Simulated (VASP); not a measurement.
# PtSe2 in VASP: a series of runs

The runs below take PtSe2 through single point, with PBE+D3(BJ).

Program: VASP 6.6.1. These are calculated values, not measurements. Logs are shortened: lines on timing, memory, paths and dates and some standing lists are left out, and cuts for length are marked.

### 1 The cell of the first run

The cell holds a slab with vacuum, 3 atoms: a = 3.706 Å, b = 3.706 Å, c = 32.000 Å, α = 90.00°, β = 90.00°, γ = 120.00°.

### 2 Single point, PBE+D3(BJ)

INCAR reads:

```
ALGO = Normal
DIPOL = 0.5 0.5 0.500
EDIFF = 1E-6
ENCUT = 400
GGA = PE
GGA_COMPAT = False
IDIPOL = 3
ISIF = 2
ISMEAR = 0
IVDW = 12
LASPH = True
LCHARG = True
LDIPOL = True
LELF = True
LREAL = False
LVACPOTAV = True
LVHAR = True
LWAVE = False
NBANDS = 18
NELM = 120
NELMDL = -8
PREC = Accurate
SIGMA = 0.02
```

KPOINTS reads:

```
k-points
0
Gamma
  9 9 1
```

POSCAR reads:

```
PtSe2
1.0
    3.7060000000      0.0000000000      0.0000000000
   -1.8530000000      3.2094901464      0.0000000000
    0.0000000000      0.0000000000     32.0000000000
Pt Se
1 2
Direct
    0.0000000000      0.0000000000      0.5000000000
    0.3333333333      0.6666666667      0.5396093750
    0.6666666667      0.3333333333      0.4603906250
```

Potentials or basis: VASP PAW PBE potentials, release 64 (Pt, Se).

On the command line:

```
> cat potpaw_PBE.64/Pt/POTCAR potpaw_PBE.64/Se/POTCAR > POTCAR
> mpirun -np 1 vasp_std > vasp.out
```

OUTCAR:

```text
EDIFF = 1E-6
   ENCUT = 400
   GGA = PE
   ISIF = 2
   ISMEAR = 0
   IVDW = 12
   LASPH = True
   LREAL = False
   NELM = 120
   NELMDL = -8
   PREC = Accurate
 IVDW          = 12

 ion  position               nearest neighbor table
   1  0.000  0.000  0.500-   2 2.49   3 2.49   2 2.49   3 2.49   3 2.49   2 2.49
   2  0.333  0.667  0.540-   1 2.49   1 2.49   1 2.49
   3  0.667  0.333  0.460-   1 2.49   1 2.49   1 2.49

  LATTYP: Found a hexagonal cell.
 ALAT       =     3.7060000000
 C/A-ratio  =     8.6346465192

  Lattice vectors:

 A1 = (   3.7060000000,   0.0000000000,   0.0000000000)
 A2 = (  -1.8530000000,   3.2094901464,   0.0000000000)
 A3 = (   0.0000000000,   0.0000000000,  32.0000000000)

Analysis of symmetry for initial positions (statically):
=====================================================================
 Subroutine PRICEL returns:
 Original cell was already a primitive cell.

 Routine SETGRP: Setting up the symmetry group for a
 hexagonal supercell.

 Subroutine GETGRP returns: Found 12 space group operations
 (whereof 12 operations were pure point group operations)
 out of a pool of 24 trial point group operations.

The static configuration has the point symmetry D_3d.

Analysis of symmetry for dynamics (positions and initial velocities):
=====================================================================
 Subroutine PRICEL returns:
 Original cell was already a primitive cell.

 Routine SETGRP: Setting up the symmetry group for a
 hexagonal supercell.

 Subroutine GETGRP returns: Found 12 space group operations
 (whereof 12 operations were pure point group operations)
 out of a pool of 24 trial point group operations.

The dynamic configuration has the point symmetry D_3d.

 Subroutine INISYM returns: Found 12 space group operations
 (whereof 12 operations are pure point group operations),
 and found     1 'primitive' translations

----------------------------------------------------------------------------------------

                                     Primitive cell

  volume of cell :     380.6199

  direct lattice vectors                    reciprocal lattice vectors
     3.706000000  0.000000000  0.000000000     0.269832704  0.155787984  0.000000000
    -1.853000000  3.209490146  0.000000000     0.000000000  0.311575968  0.000000000
     0.000000000  0.000000000 32.000000000     0.000000000  0.000000000  0.031250000

  length of vectors
     3.706000000  3.706000000 32.000000000     0.311575968  0.311575968  0.031250000

  position of ions in fractional coordinates (direct lattice)
     0.000000000  0.000000000  0.500000000
     0.333333333  0.666666667  0.539609375
     0.666666667  0.333333333  0.460390625

  ion indices of the primitive-cell ions
   primitive index   ion index
                 1           1
                 2           2
                 3           3

----------------------------------------------------------------------------------------

 KPOINTS: k-points

Automatic generation of k-mesh.
 Grid dimensions read from file:
 generate k-points for:    9    9    1

 Generating k-lattice:

  Cartesian coordinates                     Fractional coordinates (reciprocal lattice)
     0.029981412  0.017309776  0.000000000     0.111111111  0.000000000  0.000000000
     0.000000000  0.034619552  0.000000000     0.000000000  0.111111111  0.000000000
     0.000000000  0.000000000  0.031250000     0.000000000  0.000000000  1.000000000

  Length of vectors
     0.034619552  0.034619552  0.031250000

  Shift w.r.t. Gamma in fractional coordinates (k-lattice)
     0.000000000  0.000000000  0.000000000

 Subroutine IBZKPT returns following result:
 ===========================================

 Found     12 irreducible k-points:

 Following reciprocal coordinates:
            Coordinates               Weight
  0.000000  0.000000  0.000000      1.000000
  0.111111  0.000000  0.000000      6.000000
  0.222222  0.000000  0.000000      6.000000
  0.333333  0.000000  0.000000      6.000000
  0.444444  0.000000  0.000000      6.000000
  0.111111  0.111111  0.000000      6.000000
  0.222222  0.111111  0.000000     12.000000
  0.333333  0.111111  0.000000     12.000000
  0.444444  0.111111  0.000000      6.000000
  0.222222  0.222222  0.000000      6.000000
  0.333333  0.222222  0.000000     12.000000
  0.333333  0.333333  0.000000      2.000000
   k-points           NKPTS =     12   k-points in BZ     NKDIM =     12   number of bands    NBANDS=     18
   number of dos      NEDOS =    301   number of ions     NIONS =      3
   total plane-waves  NPLWV = 120960
   dimension x,y,z NGX =    24 NGY =   24 NGZ =  210
   dimension x,y,z NGXF=    48 NGYF=   48 NGZF=  420
   ions per type =               1   2
   NGX,Y,Z   is equivalent  to a cutoff of  10.77, 10.77, 10.91 a.u.
   NGXF,Y,Z  is equivalent  to a cutoff of  21.53, 21.53, 21.82 a.u.
 SYSTEM =  unknown system
[... 91 lines left out ...]

 k-point     3 :       0.2222    0.0000    0.0000
  band No.  band energies     occupation
      1     -17.6794      2.00000
      2     -16.2364      2.00000
      3      -9.2966      2.00000
      4      -9.0281      2.00000
      5      -8.6910      2.00000
      6      -7.7951      2.00000
[... 10 lines left out ...]
     17       2.5194      0.00000
     18       2.7651      0.00000

 k-point     4 :       0.3333    0.0000    0.0000
  band No.  band energies     occupation
      1     -17.1566      2.00000
      2     -16.3130      2.00000
      3      -9.5315      2.00000
      4      -8.8432      2.00000
      5      -8.6412      2.00000
      6      -7.8938      2.00000
[... 10 lines left out ...]
     17       3.3095      0.00000
     18       3.4668      0.00000

 k-point     5 :       0.4444    0.0000    0.0000
  band No.  band energies     occupation
      1     -16.7142      2.00000
      2     -16.3988      2.00000
      3     -10.1627      2.00000
      4      -8.7850      2.00000
      5      -8.1985      2.00000
      6      -7.6933      2.00000
[... 10 lines left out ...]
     17       4.0004      0.00000
     18       4.6672      0.00000

 k-point     6 :       0.1111    0.1111    0.0000
  band No.  band energies     occupation
      1     -17.8019      2.00000
      2     -16.2184      2.00000
      3      -9.2950      2.00000
      4      -9.1009      2.00000
      5      -8.7845      2.00000
      6      -7.3924      2.00000
[... 10 lines left out ...]
     17       2.5859      0.00000
     18       2.7598      0.00000

 k-point     7 :       0.2222    0.1111    0.0000
  band No.  band energies     occupation
      1     -17.3433      2.00000
      2     -16.2835      2.00000
      3      -9.2294      2.00000
      4      -8.9887      2.00000
      5      -8.5903      2.00000
      6      -7.9158      2.00000
[... 10 lines left out ...]
     17       3.0654      0.00000
     18       3.2677      0.00000

 k-point     8 :       0.3333    0.1111    0.0000
  band No.  band energies     occupation
      1     -16.8474      2.00000
      2     -16.3586      2.00000
      3      -9.7787      2.00000
      4      -8.9013      2.00000
      5      -8.3727      2.00000
      6      -7.6993      2.00000
[... 10 lines left out ...]
     17       3.8245      0.00000
     18       4.1483      0.00000

 k-point     9 :       0.4444    0.1111    0.0000
  band No.  band energies     occupation
      1     -16.5823      2.00000
      2     -16.4283      2.00000
      3     -10.1384      2.00000
      4      -8.8687      2.00000
      5      -7.9969      2.00000
      6      -7.6987      2.00000
[... 10 lines left out ...]
     17       4.4076      0.00000
     18       4.5836      0.00000

 k-point    10 :       0.2222    0.2222    0.0000
  band No.  band energies     occupation
      1     -16.9010      2.00000
      2     -16.3421      2.00000
      3      -9.3642      2.00000
      4      -9.0248      2.00000
      5      -8.5025      2.00000
      6      -7.7540      2.00000
[... 10 lines left out ...]
     17       3.9653      0.00000
     18       4.0414      0.00000

 k-point    11 :       0.3333    0.2222    0.0000
  band No.  band energies     occupation
      1     -16.5475      2.00000
      2     -16.3992      2.00000
      3      -9.7233      2.00000
      4      -8.9851      2.00000
      5      -8.4647      2.00000
      6      -7.5680      2.00000
[... 10 lines left out ...]
     17       4.6847      0.00000
     18       5.0318      0.00000

 k-point    12 :       0.3333    0.3333    0.0000
  band No.  band energies     occupation
      1     -16.4180      2.00000
      2     -16.4180      2.00000
      3      -9.4163      2.00000
      4      -9.0243      2.00000
      5      -9.0243      2.00000
      6      -7.4659      2.00000
[... 10 lines left out ...]
     17       4.8947      0.00000
     18       5.0227      0.00000

------------------------ aborting loop because EDIFF is reached ----------------------------------------

 Edisp (eV)   -0.90464

 E8    (eV) :    -0.4157

  FORCE on cell =-STRESS in cart. coord.  units (eV):
  Direction    XX          YY          ZZ          XY          YZ          ZX
  --------------------------------------------------------------------------------------
  -------------------------------------------------------------------------------------
  Total       1.49370     1.49370     1.74348     0.00000     0.00000     0.00000
  in kB       6.28755     6.28755     7.33899     0.00000     0.00000     0.00000
  external pressure =        6.64 kB  Pullay stress =        0.00 kB

 VOLUME and BASIS-vectors are now :
 -----------------------------------------------------------------------------
  energy-cutoff  :      400.00
  volume of cell :      380.62
      direct lattice vectors                 reciprocal lattice vectors
     3.706000000  0.000000000  0.000000000     0.269832704  0.155787984  0.000000000
    -1.853000000  3.209490146  0.000000000     0.000000000  0.311575968  0.000000000
     0.000000000  0.000000000 32.000000000     0.000000000  0.000000000  0.031250000

 POSITION                                       TOTAL-FORCE (eV/Angst)
 -----------------------------------------------------------------------------------
      0.00000      0.00000     16.00000         0.000000      0.000000      0.000000
     -0.00000      2.13966     17.26750        -0.000000      0.000000      0.711206
      1.85300      1.06983     14.73250         0.000000     -0.000000     -0.711206
 -----------------------------------------------------------------------------------
    total drift:                               -0.000000      0.000000      0.000000

  FREE ENERGIE OF THE ION-ELECTRON SYSTEM (eV)
  ---------------------------------------------------
  free  energy   TOTEN  =       -15.1425127880 eV

  energy  without entropy=      -15.1425127880  energy(sigma->0) =      -15.14251279

 vacuum level on the upper side and lower side of the slab         1.783         1.783
```

Wall time 1.7 min (1 thread of Intel Xeon 8481C, shared host); peak memory 0.34 GiB.

What came out:

| Item | Value |
| --- | --- |
| Free energy | -15.1425 eV |
| Largest force | 0.711 eV/Å |
| Band gap on the k mesh | 1.48 eV (least direct gap 1.52 eV) |
| Dispersion energy per atom | -0.302 eV |

Forces in eV/Å, atoms in the order of the input:
```
Pt   0.000  0.000  0.000
Se   0.000  0.000  0.711
Se   0.000  0.000 -0.711
```

Caveat: spin-orbit coupling is left out, which moves the levels of the heavy elements.

### 3 Single point, PBE+D3(BJ)

This run uses another cell than the first one.

INCAR reads:

```
SYSTEM = PtSe2
PREC = Accurate
ENCUT = 400
EDIFF = 1E-6
ISMEAR = 0
SIGMA = 0.02
LREAL = .False.
LASPH = .True.
NELM = 120
ALGO = Normal
ISIF = 2
LWAVE = .False.
LCHARG = .False.
LDIPOL = .True.
IDIPOL = 3
DIPOL = 0.5 0.5 0.500
GGA = PE
IVDW = 12
NBANDS = 18
GGA_COMPAT = .False.
NELMDL = -8
```

KPOINTS reads:

```
Automatic mesh
0
Gamma
  9 9 1
  0 0 0
```

POSCAR reads:

```
PtSe2
1.0
    3.5830000000      0.0000000000      0.0000000000
   -1.7915000000      3.1029690218      0.0000000000
    0.0000000000      0.0000000000     32.0000000000
Pt Se
1 2
Direct
    0.0000000000      0.0000000000      0.5000000000
    0.3333333333      0.6666666667      0.5387187500
    0.6666666667      0.3333333333      0.4612812500
```

Potentials or basis: VASP PAW PBE potentials, release 64 (Pt, Se).

On the command line:

```
> cat potpaw_PBE.64/Pt/POTCAR potpaw_PBE.64/Se/POTCAR > POTCAR
> mpirun -np 1 vasp_std > vasp.out
```

Run time: 2.1 min. Hardware: 1 thread of Intel Xeon 8481C, shared host; peak memory 0.34 GiB.

The run converged. Its results:

| Property | Result |
| --- | --- |
| Free energy | -14.7591 eV |
| Largest force | 2.288 eV/Å |
| Band gap on the k mesh | 1.57 eV (least direct gap 1.73 eV) |
| Dispersion energy per atom | -0.325 eV |

Forces in eV/Å, atoms in the order of the input:
```
Pt   0.000  0.000  0.000
Se   0.000  0.000  2.288
Se   0.000  0.000 -2.288
```

Levels at points of the mesh, in eV from the valence-band top:
| k point | band 8 | band 9 | band 10 | band 11 | band 12 | band 13 | band 14 | band 15 |
| --- | --- | --- | --- | --- | --- | --- | --- | --- |
| (0.00, 0.00, 0.00) | -1.26 | -0.77 | 0.00 | 0.00 | 3.56 | 3.56 | 4.77 | 5.01 |

Caveat: spin-orbit coupling is left out, which moves the levels of the heavy elements.

### 4 Single point, PBE+D3(BJ)

INCAR reads:

```
PREC     = Accurate       # precision mode
ENCUT    = 400            # plane-wave cutoff, eV
EDIFF    = 1E-6           # SCF threshold, eV
ISMEAR   = 0              # smearing method
SIGMA    = 0.02           # smearing width, eV
LREAL    = False          # projectors in reciprocal space
LASPH    = True           # aspherical terms in the spheres
NELM     = 120            # most SCF steps
ALGO     = Normal         # electronic algorithm
ISIF     = 2              # what is computed and relaxed
LWAVE    = False          # write WAVECAR
LCHARG   = True           # write CHGCAR
LDIPOL   = True         
IDIPOL   = 3            
DIPOL    = 0.5 0.5 0.500
GGA      = PE             # functional
IVDW     = 12             # dispersion correction
LELF     = True           # ELF
LVHAR    = True         
LVACPOTAV= True         
NBANDS   = 18             # bands
GGA_COMPAT= False        
NELMDL   = -8
```

KPOINTS reads:

```
Automatic mesh
0
Gamma
  9 9 1
```

POSCAR reads:

```
PtSe2
1.0
    3.7060000000      0.0000000000      0.0000000000
   -1.8530000000      3.2094901464      0.0000000000
    0.0000000000      0.0000000000     32.0000000000
Pt Se
1 2
Direct
    0.0000000000      0.0000000000      0.5000000000
    0.3333333333      0.6666666667      0.5423125000
    0.6666666667      0.3333333333      0.4576875000
```

On the command line:

```
> cat potpaw_PBE.64/Pt/POTCAR potpaw_PBE.64/Se/POTCAR > POTCAR
> mpirun -np 1 vasp_std > vasp.out
```

It took 3.9 min on 1 thread of Intel Xeon 8481C, shared host; peak memory 0.35 GiB.

The run converged. Its results:

```
Free energy                            : -15.1730 eV
Largest force                          : 0.331 eV/Å
Band gap on the k mesh                 : 1.28 eV (least direct gap 1.50 eV)
Dispersion energy per atom             : -0.297 eV
Ionisation potential of the upper face : 5.60 eV
```

Forces in eV/Å, atoms in the order of the input:
```
Pt   0.000  0.000  0.000
Se   0.000  0.000 -0.331
Se   0.000  0.000  0.331
```

Levels at points of the mesh, in eV from the valence-band top:
```tsv
k point	band 9	band 10	band 11	band 12	band 13	band 14
(0.00, 0.00, 0.00)	-0.75	0.00	0.00	2.84	2.84	4.42
```

Caveat: spin-orbit coupling is left out, which moves the levels of the heavy elements.

### 5 Single point, PBE+D3(BJ)

This run uses another cell than the first one.

INCAR reads:

```
PREC = Accurate ; ENCUT = 400
EDIFF = 1E-6 ; ISMEAR = 0
SIGMA = 0.02 ; LREAL = F
LASPH = T ; NELM = 120
ALGO = Normal ; ISIF = 2
LWAVE = F ; LCHARG = F
LDIPOL = T ; IDIPOL = 3
DIPOL = 0.5 0.5 0.500 ; GGA = PE
IVDW = 12 ; NBANDS = 18
GGA_COMPAT = F ; NELMDL = -8
```

KPOINTS reads:

```
regular mesh
0
Gamma
  9 9 1
```

POSCAR reads:

```
PtSe2
1.0
    3.7680000000      0.0000000000      0.0000000000
   -1.8840000000      3.2631837215      0.0000000000
    0.0000000000      0.0000000000     32.0000000000
Pt Se
1 2
Direct
    0.0000000000      0.0000000000      0.5000000000
    0.3333333333      0.6666666667      0.5432031250
    0.6666666667      0.3333333333      0.4567968750
```

On the command line:

```
> cat potpaw_PBE.64/Pt/POTCAR potpaw_PBE.64/Se/POTCAR > POTCAR
> mpirun -np 1 vasp_std > vasp.out
```

Wall time 2.7 min (1 thread of Intel Xeon 8481C, shared host); peak memory 0.42 GiB.

The run converged. Its results:

* Free energy: -15.0736 eV
* Largest force: 0.957 eV/Å
* Band gap on the k mesh: 1.21 eV (least direct gap 1.42 eV)
* Dispersion energy per atom: -0.286 eV

Forces in eV/Å, atoms in the order of the input:
```
Pt   0.000  0.000  0.000
Se   0.000  0.000 -0.957
Se   0.000  0.000  0.957
```

Levels at points of the mesh, in eV from the valence-band top:
```
           k point  band 7  band 8  band 9  band 10  band 11  band 12  band 13  band 14  band 15  band 16
(0.00, 0.00, 0.00)   -2.62   -1.36   -0.68     0.00     0.00     2.63     2.63     4.28     5.25     5.51
```

Caveat: spin-orbit coupling is left out, which moves the levels of the heavy elements.

### 6 Single point, PBE+D3(BJ)

This run uses another cell than the first one.

INCAR reads:

```
SYSTEM = PtSe2
PREC     = Accurate       ! precision mode
ENCUT    = 400            ! plane-wave cutoff, eV
EDIFF    = 1E-6           ! SCF threshold, eV
ISMEAR   = 0              ! smearing method
SIGMA    = 0.02           ! smearing width, eV
LREAL    = .FALSE.        ! projectors in reciprocal space
LASPH    = .TRUE.         ! aspherical terms in the spheres
NELM     = 120            ! most SCF steps
ALGO     = Normal         ! electronic algorithm
ISIF     = 2              ! what is computed and relaxed
LWAVE    = .FALSE.        ! write WAVECAR
LCHARG   = .TRUE.         ! write CHGCAR
LDIPOL   = .TRUE.       
IDIPOL   = 3            
DIPOL    = 0.5 0.5 0.500
GGA      = PE             ! functional
IVDW     = 12             ! dispersion correction
LELF     = .TRUE.         ! ELF
LVHAR    = .TRUE.       
LVACPOTAV= .TRUE.       
NBANDS   = 18             ! bands
GGA_COMPAT= .FALSE.      
NELMDL   = -8
```

KPOINTS reads:

```
regular mesh
0
G
  9 9 1
  0 0 0
```

POSCAR reads:

```
PtSe2
1.0
    3.7680000000      0.0000000000      0.0000000000
   -1.8840000000      3.2631837215      0.0000000000
    0.0000000000      0.0000000000     32.0000000000
Pt Se
1 2
Direct
    0.0000000000      0.0000000000      0.5000000000
    0.3333333333      0.6666666667      0.5440937500
    0.6666666667      0.3333333333      0.4559062500
```

Potentials or basis: VASP PAW PBE potentials, release 64 (Pt, Se).

On the command line:

```
> cat potpaw_PBE.64/Pt/POTCAR potpaw_PBE.64/Se/POTCAR > POTCAR
> mpirun -np 1 vasp_std > vasp.out
```

Run time: 2.2 min. Hardware: 1 thread of Intel Xeon 8481C, shared host; peak memory 0.44 GiB.

The run converged. Its results:

```
Free energy                            : -15.0114 eV
Largest force                          : 1.221 eV/Å
Band gap on the k mesh                 : 1.15 eV (least direct gap 1.34 eV)
Dispersion energy per atom             : -0.284 eV
Ionisation potential of the upper face : 5.59 eV
```

Forces in eV/Å, atoms in the order of the input:
```
Pt   0.000  0.000  0.000
Se   0.000  0.000 -1.221
Se   0.000  0.000  1.221
```

Levels at points of the mesh, in eV from the valence-band top:
```tsv
k point	band 8	band 9	band 10	band 11	band 12	band 13	band 14	band 15
(0.00, 0.00, 0.00)	-1.43	-0.75	0.00	0.00	2.53	2.53	4.19	5.22
```

Caveat: spin-orbit coupling is left out, which moves the levels of the heavy elements.

### 7 The runs side by side

```tsv
cell	gap on the mesh (eV)	largest force (eV/Å)
a = 3.706, b = 3.706, c = 32.000 Å, angles 90.0, 90.0, 120.0°, 3 atoms, atomic positions A	1.48	0.71
a = 3.583, b = 3.583, c = 32.000 Å, angles 90.0, 90.0, 120.0°, 3 atoms, atomic positions B	1.57	2.29
a = 3.706, b = 3.706, c = 32.000 Å, angles 90.0, 90.0, 120.0°, 3 atoms, atomic positions C	1.28	0.33
a = 3.768, b = 3.768, c = 32.000 Å, angles 90.0, 90.0, 120.0°, 3 atoms, atomic positions D	1.21	0.96
a = 3.768, b = 3.768, c = 32.000 Å, angles 90.0, 90.0, 120.0°, 3 atoms, atomic positions E	1.15	1.22
```

Alike in all rows: task single point; level PBE+D3(BJ); potentials or basis VASP PAW PBE potentials, release 64 (Pt, Se); no spin polarisation; k mesh 9 × 9 × 1; cutoff (eV) 400; smearing gaussian 0.02 eV.

Caveats: spin-orbit coupling is left out, which moves the levels of the heavy elements.

Absolute energies hang on the potentials; compare differences alone.
